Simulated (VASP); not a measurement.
# Nb3Sn (Pm-3n) in VASP: relaxation of cell and atoms with PBEsol

Aim: the relaxation of cell and atoms of Nb3Sn with PBEsol.

All numbers are computed with VASP 6.6.1; they aren't measurements. Logs are shortened: lines on timing, memory, paths and dates and some standing lists are left out, and cuts for length are marked.

## (1) The cell of the first run

It takes space group Pm-3n (No. 223, cubic). The conventional cell has a = 5.259 Å, b = 5.259 Å, c = 5.259 Å, α = 90.00°, β = 90.00°, γ = 90.00°. Nb (site symmetry -4m2) has 10 Nb at 2.63 to 3.22 Å and 4 Sn at 2.94 Å within 3.5 Å. Sn (site symmetry m-3) has 12 Nb at 2.94 Å within 3.9 Å.

## (2) Relaxation of cell and atoms, PBEsol

File INCAR:

```
  PREC = Accurate
  ENCUT = 600
  EDIFF = 1E-6
  ISMEAR = -1
  SIGMA = 0.15
  LREAL = False
  LASPH = True
  NELM = 100
  ALGO = Fast
  ISIF = 3
  LWAVE = False
  LCHARG = False
  GGA = PS
  IBRION = 2
  NSW = 80
  EDIFFG = -0.001
```

File KPOINTS:

```
regular mesh
0
Gamma
  8 8 8
```

File POSCAR:

```
Nb3Sn
1.0
    5.2585714989      0.0000000000      0.0000000000
    0.0000000000      5.2585714989      0.0000000000
    0.0000000000      0.0000000000      5.2585714989
Nb Sn
6 2
Direct
    0.2500000000      0.0000000000      0.5000000000
    0.5000000000      0.7500000000      0.0000000000
    0.7500000000      0.0000000000      0.5000000000
    0.5000000000      0.2500000000      0.0000000000
    0.0000000000      0.5000000000      0.7500000000
    0.0000000000      0.5000000000      0.2500000000
    0.0000000000      0.0000000000      0.0000000000
    0.5000000000      0.5000000000      0.5000000000
```

Potentials or basis: VASP PAW PBE potentials, release 64 (Nb_sv, Sn_d).

Run with:

```sh
cat potpaw_PBE.64/Nb_sv/POTCAR potpaw_PBE.64/Sn_d/POTCAR > POTCAR
mpirun -np 1 vasp_std > vasp.out
```

OUTCAR:

```text
PREC = Accurate
   ENCUT = 600
   EDIFF = 1E-6
   ISMEAR = -1
   LREAL = False
   LASPH = True
   NELM = 100
   ISIF = 3
   GGA = PS
   IBRION = 2
   NSW = 80
   EDIFFG = -0.001

 ion  position               nearest neighbor table
   1  0.250  0.000  0.500-   3 2.63   3 2.63   8 2.94   7 2.94   8 2.94   7 2.94
   2  0.500  0.750  0.000-   4 2.63   4 2.63   8 2.94   8 2.94   7 2.94   7 2.94
   3  0.750  0.000  0.500-   1 2.63   1 2.63   8 2.94   7 2.94   8 2.94   7 2.94
   4  0.500  0.250  0.000-   2 2.63   2 2.63   8 2.94   8 2.94   7 2.94   7 2.94
   5  0.000  0.500  0.750-   6 2.63   6 2.63   8 2.94   7 2.94   7 2.94   8 2.94
   6  0.000  0.500  0.250-   5 2.63   5 2.63   8 2.94   7 2.94   7 2.94   8 2.94
   7  0.000  0.000  0.000-   1 2.94   2 2.94   3 2.94   4 2.94   5 2.94   6 2.94   1 2.94   3 2.94
                             5 2.94   6 2.94   2 2.94   4 2.94
   8  0.500  0.500  0.500-   1 2.94   2 2.94   3 2.94   4 2.94   5 2.94   6 2.94   2 2.94   4 2.94
                             1 2.94   3 2.94   5 2.94   6 2.94

  LATTYP: Found a simple cubic cell.
 ALAT       =     5.2585714989

  Lattice vectors:

 A1 = (   5.2585714989,   0.0000000000,   0.0000000000)
 A2 = (   0.0000000000,   5.2585714989,   0.0000000000)
 A3 = (   0.0000000000,   0.0000000000,   5.2585714989)

Analysis of symmetry for initial positions (statically):
=====================================================================
 Subroutine PRICEL returns:
 Original cell was already a primitive cell.

 Routine SETGRP: Setting up the symmetry group for a
 simple cubic supercell.

 Subroutine GETGRP returns: Found 48 space group operations
 (whereof 24 operations were pure point group operations)
 out of a pool of 48 trial point group operations.

The static configuration has the point symmetry T_h .
 The point group associated with its full space group is O_h .

Analysis of symmetry for dynamics (positions and initial velocities):
=====================================================================
 Subroutine PRICEL returns:
 Original cell was already a primitive cell.

 Routine SETGRP: Setting up the symmetry group for a
 simple cubic supercell.

 Subroutine GETGRP returns: Found 48 space group operations
 (whereof 24 operations were pure point group operations)
 out of a pool of 48 trial point group operations.

The dynamic configuration has the point symmetry T_h .
 The point group associated with its full space group is O_h .

 Subroutine INISYM returns: Found 48 space group operations
 (whereof 24 operations are pure point group operations),
 and found     1 'primitive' translations

----------------------------------------------------------------------------------------

                                     Primitive cell

  volume of cell :     145.4130

  direct lattice vectors                    reciprocal lattice vectors
     5.258571499  0.000000000  0.000000000     0.190165713  0.000000000  0.000000000
     0.000000000  5.258571499  0.000000000     0.000000000  0.190165713  0.000000000
     0.000000000  0.000000000  5.258571499     0.000000000  0.000000000  0.190165713

  length of vectors
     5.258571499  5.258571499  5.258571499     0.190165713  0.190165713  0.190165713

  position of ions in fractional coordinates (direct lattice)
     0.250000000  0.000000000  0.500000000
     0.500000000  0.750000000  0.000000000
     0.750000000  0.000000000  0.500000000
     0.500000000  0.250000000  0.000000000
     0.000000000  0.500000000  0.750000000
     0.000000000  0.500000000  0.250000000
     0.000000000  0.000000000  0.000000000
     0.500000000  0.500000000  0.500000000

  ion indices of the primitive-cell ions
   primitive index   ion index
                 1           1
                 2           2
                 3           3
                 4           4
                 5           5
                 6           6
                 7           7
                 8           8

----------------------------------------------------------------------------------------

 KPOINTS: regular mesh

Automatic generation of k-mesh.
 Grid dimensions read from file:
 generate k-points for:    8    8    8

 Generating k-lattice:

  Cartesian coordinates                     Fractional coordinates (reciprocal lattice)
     0.023770714  0.000000000  0.000000000     0.125000000  0.000000000  0.000000000
     0.000000000  0.023770714  0.000000000     0.000000000  0.125000000  0.000000000
     0.000000000  0.000000000  0.023770714     0.000000000  0.000000000  0.125000000

  Length of vectors
     0.023770714  0.023770714  0.023770714

  Shift w.r.t. Gamma in fractional coordinates (k-lattice)
     0.000000000  0.000000000  0.000000000

 Subroutine IBZKPT returns following result:
 ===========================================

 Found     35 irreducible k-points:

 Following reciprocal coordinates:
            Coordinates               Weight
  0.000000  0.000000  0.000000      1.000000
  0.125000  0.000000  0.000000      6.000000
  0.250000  0.000000  0.000000      6.000000
  0.375000  0.000000  0.000000      6.000000
  0.500000  0.000000  0.000000      3.000000
  0.125000  0.125000  0.000000     12.000000
[... 16 lines left out ...]
  0.375000  0.375000  0.125000     24.000000
  0.500000  0.375000  0.125000     24.000000
 [... further k-points ...]
   k-points           NKPTS =     35   k-points in BZ     NKDIM =     35   number of bands    NBANDS=     63
   number of dos      NEDOS =    301   number of ions     NIONS =      8
   total plane-waves  NPLWV =  74088
   dimension x,y,z NGX =    42 NGY =   42 NGZ =   42
   dimension x,y,z NGXF=    84 NGYF=   84 NGZF=   84
   ions per type =               6   2
   NGX,Y,Z   is equivalent  to a cutoff of  13.28, 13.28, 13.28 a.u.
   NGXF,Y,Z  is equivalent  to a cutoff of  26.56, 26.56, 26.56 a.u.
 SYSTEM =  unknown system
   PREC   = accura    normal or accurate (medium, high low for compatibility)
   ISTART =      0    job   : 0-new  1-cont  2-samecut
   ICHARG =      2    charge: 1-file 2-atom 10-const
   ISPIN  =      1    spin polarized calculation?
   LNONCOLLINEAR =      F non collinear calculations
   LSORBIT =      F    spin-orbit coupling
   LASPH  =      T    aspherical Exc in radial PAW
   ENCUT  =  600.0 eV  44.10 Ry    6.64 a.u.  10.50 10.50 10.50*2*pi/ulx,y,z
   NELM   =    100;   NELMIN=  2; NELMDL= -5     # of ELM steps
   EDIFF  = 0.1E-05   stopping-criterion for ELM
   LREAL  =      F    real-space projection
   EDIFFG = -.1E-02   stopping-criterion for IOM
   NSW    =     80    number of steps for IOM
   IBRION =      2    ionic relax: 0-MD 1-quasi-New 2-CG
   NFREE  =      1    steps in history (QN), initial steepest desc. (CG)
   ISIF   =      3    stress and relaxation
   ISYM   =      2    0-nonsym 1-usesym 2-fastsym
   POTIM  = 0.5000    time-step for ionic-motion
   TEBEG  =    0.0;   TEEND  =   0.0 temperature during run
   PSTRESS=    0.0 pullay stress
   NELECT =     106.0000    total number of electrons
   NUPDOWN=      -1.0000    fix difference up-down
   EMIN   =  10.00;   EMAX   =-10.00  energy-range for DOS
   EFERMI =   0.00;   METHOD = LEGACY
   ISMEAR =    -1;   SIGMA  =   0.15  broadening in eV -4-tet -1-fermi 0-gaus
   EFERMI_NEDOS =   21; number of points for ismear=-14 and -15
   IALGO  =     68    algorithm
   IMIX   =      4    mixing-type and parameters
     AMIX     =   0.40;   BMIX     =  1.00
     AMIX_MAG =   1.60;   BMIX_MAG =  1.00
  volume/ion in A,a.u.               =      18.18       122.66
  Fermi-wavevector in a.u.,A,eV,Ry     =   1.473360  2.784248 29.535404  2.170791
  Thomas-Fermi vector in A             =   2.588263
   LORBIT       =      0    0 simple, 1 ext, 2 COOP (PROOUT), +10 PAW based schemes
   GGA     = PS    functional components
   LHFCALC =     F    Hartree Fock is set to
   AEXX    =    0.0000 exact exchange contribution
   IVDW    =     0    specifies the selected vdW correction
   LEPSILON=     F    determine dielectric tensor
   LRPA    =     F    only Hartree local field effects (RPA)
 conjugate gradient relaxation of ions
 non-spin polarized calculation
 RMM-DIIS sequential band-by-band and
  energy-cutoff  :      600.00
  volume of cell :      145.41
 maximum number of plane-waves:      4945
   NGX = 21   NGY = 21   NGZ = 21

--------------------------------------- Ionic step        1  -------------------------------------------

 number of electron     106.0000020 magnetization

 Free energy of the ion-electron system (eV)
  ---------------------------------------------------
  ext. energy  EPLUGINS =         0.00000000
  ---------------------------------------------------
  free energy    TOTEN  =       -76.31316187 eV

  energy without entropy =      -75.67990919  energy(sigma->0) =      -75.99653553

------------------------ aborting loop EDIFF was not reached (unconverged)  ----------------------------

  FORCE on cell =-STRESS in cart. coord.  units (eV):
  Direction    XX          YY          ZZ          XY          YZ          ZX
  --------------------------------------------------------------------------------------
  -------------------------------------------------------------------------------------
  Total        0.0104095      0.0104095      0.0104095     -0.0000000     -0.0000000      0.0000000
  in kB        0.1146935      0.1146935      0.1146935     -0.0000000     -0.0000000      0.0000000
  external PRESSURE =       0.1146935 kB  Pullay stress =       0.0000000 kB

 VOLUME and BASIS-vectors are now :
 -----------------------------------------------------------------------------
  energy-cutoff  :      600.00
  volume of cell :      145.41
      direct lattice vectors                 reciprocal lattice vectors
     5.258571499  0.000000000  0.000000000     0.190165713  0.000000000  0.000000000
     0.000000000  5.258571499  0.000000000     0.000000000  0.190165713  0.000000000
     0.000000000  0.000000000  5.258571499     0.000000000  0.000000000  0.190165713
[... 102 lines left out ...]
  energy  without entropy=      -75.6810374794  energy(sigma->0) =      -75.99786204

--------------------------------------- Ionic step        4  -------------------------------------------

 number of electron     106.0000021 magnetization

 Free energy of the ion-electron system (eV)
  ---------------------------------------------------
  ext. energy  EPLUGINS =         0.00000000
  ---------------------------------------------------
  free energy    TOTEN  =       -76.31469136 eV

  energy without entropy =      -75.68114604  energy(sigma->0) =      -75.99791870

 E-fermi :  11.5457     XC(G=0): -12.5640

 val. band max:       11.5377639153   @ k =   0.3750   0.3750   0.2500
 cond. band min:      11.5465171654   @ k =   0.2500   0.1250   0.1250
 fundamental gap:      0.0087532502
 Fermi energy:        11.5456949930

 k-point     1 :       0.0000    0.0000    0.0000
  band No.  band energies     occupation
      1     -42.9495      2.00000
      2     -42.8712      2.00000
      3     -42.8712      2.00000
      4     -42.6366      2.00000
      5     -42.6366      2.00000
      6     -42.6366      2.00000
[... 1573 lines left out ...]
     62      14.1138      0.00000
     63      14.2067      0.00000

 [... further k-points ...]

------------------------ aborting loop because EDIFF is reached ----------------------------------------

  FORCE on cell =-STRESS in cart. coord.  units (eV):
  Direction    XX          YY          ZZ          XY          YZ          ZX
  --------------------------------------------------------------------------------------
  -------------------------------------------------------------------------------------
  Total       -0.0027085     -0.0027085     -0.0027085     -0.0000000     -0.0000000      0.0000000
  in kB       -0.0298276     -0.0298276     -0.0298276     -0.0000000     -0.0000000      0.0000000
  external PRESSURE =      -0.0298276 kB  Pullay stress =       0.0000000 kB
[... 23 lines left out ...]
  FREE ENERGIE OF THE ION-ELECTRON SYSTEM (eV)
  ---------------------------------------------------
  free  energy   TOTEN  =       -76.3146913611 eV

  energy  without entropy=      -75.6811460426  energy(sigma->0) =      -75.99791870

 reached required accuracy - stopping structural energy minimisation
```

Run time: 79 min. Hardware: 1 thread of AMD EPYC 7R43 (Zen 3), shared host; peak memory 0.47 GiB.

Results:

- Free energy: -76.3147 eV
- Relaxed volume: 18.19 Å³/atom
- Relaxed cell: a = 5.259 Å, b = 5.259 Å, c = 5.259 Å, α = 90.00°, β = 90.00°, γ = 90.00°
- Space group after relaxing (to 0.1 Å): Pm-3n (No. 223)
- Energy gained by relaxing: 0.2 meV/atom
- Ionic steps: 4
- Pressure after relaxing: 0.0 GPa
- Band gap on the k mesh: zero (bands 53 and 54 overlap by 0.58 eV)

Step by step:
| step | energy change (eV) | largest force (eV/Å) | pressure (GPa) | volume (Å³) |
| --- | --- | --- | --- | --- |
| 1 | 0.0000 | 0.0000 | 0.01 | 145.41 |
| 2 | -0.0015 | 0.0000 | 0.06 | 145.44 |
| 3 | -0.0015 | 0.0000 | -0.05 | 145.52 |
| 4 | -0.0015 | 0.0000 | 0.00 | 145.49 |

Final structure:
```xyz
8
Lattice="5.2594 0.0000 0.0000 0.0000 5.2594 0.0000 0.0000 0.0000 5.2594" Properties=species:S:1:pos:R:3 pbc="T T T"
Nb    1.3149    0.0000    2.6297
Nb    2.6297    3.9446    0.0000
Nb    3.9446    0.0000    2.6297
Nb    2.6297    1.3149    0.0000
Nb    0.0000    2.6297    3.9446
Nb    0.0000    2.6297    1.3149
Sn    0.0000    0.0000    0.0000
Sn    2.6297    2.6297    2.6297
```

Levels at points of the mesh, in eV from the Fermi level:
```tsv
k point	band 50	band 51	band 52	band 53	band 54	band 55	band 56	band 57	band 58	band 59
(0.00, 0.00, 0.00)	-0.61	-0.61	-0.61	-0.12	-0.12	2.37	2.37	2.37	2.46	3.53
(0.50, 0.00, 0.00)	-1.10	-0.92	-0.92	-0.42	-0.42	1.52	1.52	2.16	2.16	2.71
(0.50, 0.50, 0.00)	0.05	0.10	0.10	0.16	0.53	0.61	0.61	0.71	0.86	1.17
(0.50, 0.50, 0.50)	-0.02	-0.02	-0.02	0.09	0.09	0.09	0.09	0.09	0.09	2.50
```

Caveat: the PAW data sets were made with another functional, which shifts forces and pressure a little; spin-orbit coupling is left out, which moves the levels of the heavy elements.
